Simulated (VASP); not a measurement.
Wanted: the native input for a VASP 6.6.1 run.

* Task: single point
* Functional: PBE
* Potentials or basis: VASP PAW PBE potentials, release 64 (As)
* Cutoff: 520 eV
* k mesh: 6 × 6 × 2
* Occupations: gaussian, width 0.1 eV
* Spin: no spin polarisation
* Dipole correction: no
* Further INCAR settings: ALGO = Normal; EDIFF = 1e-06; NBANDS = 18

The structure of As lies in POSCAR:

```
As
1.0
    3.3074791725      0.0000000000      0.0000000000
   -1.6537395863      2.8643609859      0.0000000000
    0.0000000000      0.0000000000      9.0922244525
As
4
Direct
    0.0000000000      0.0000000000      0.0000000000
    0.0000000000      0.0000000000      0.5000000000
    0.3333333333      0.6666666667      0.0050000000
    0.6666666667      0.3333333333      0.5050000000
```

The input as run:

INCAR

```
SYSTEM = As
  ALGO = Normal
  EDIFF = 1E-6
  ENCUT = 520
  GGA = PE
  ISIF = 2
  ISMEAR = 0
  LASPH = .True.
  LCHARG = .False.
  LREAL = .False.
  LWAVE = .False.
  NBANDS = 18
  NELM = 80
  PREC = Accurate
  SIGMA = 0.1
```

KPOINTS

```
k-points
0
Gamma
  6 6 2
  0 0 0
```

Potentials or basis: VASP PAW PBE potentials, release 64 (As).

Run with:

```bash
$ cat potpaw_PBE.64/As/POTCAR > POTCAR
$ mpirun -np 1 vasp_std > vasp.out
```

Results of the run:

| Quantity | Value |
| --- | --- |
| Pressure | 103.1 GPa |
| Largest force | 1.049 eV/Å |
| Band gap on the k mesh | zero (bands 10 and 11 overlap by 3.17 eV) |

Caveat: the k points lie up to 0.37 Å⁻¹ apart, too coarse for converged energies and pressures of a metal; this functional lacks dispersion, which binds layers or chains, so the pressure and a relaxed spacing across them are unreliable; forces of over 1 eV/Å act on the atoms, so gaps and moduli don't describe the material at rest.

It took 29 s on 1 thread of Intel(R) Xeon(R) Platinum 8488C (Sapphire Rapids), with other jobs on the host, peak memory 0.21 GiB.
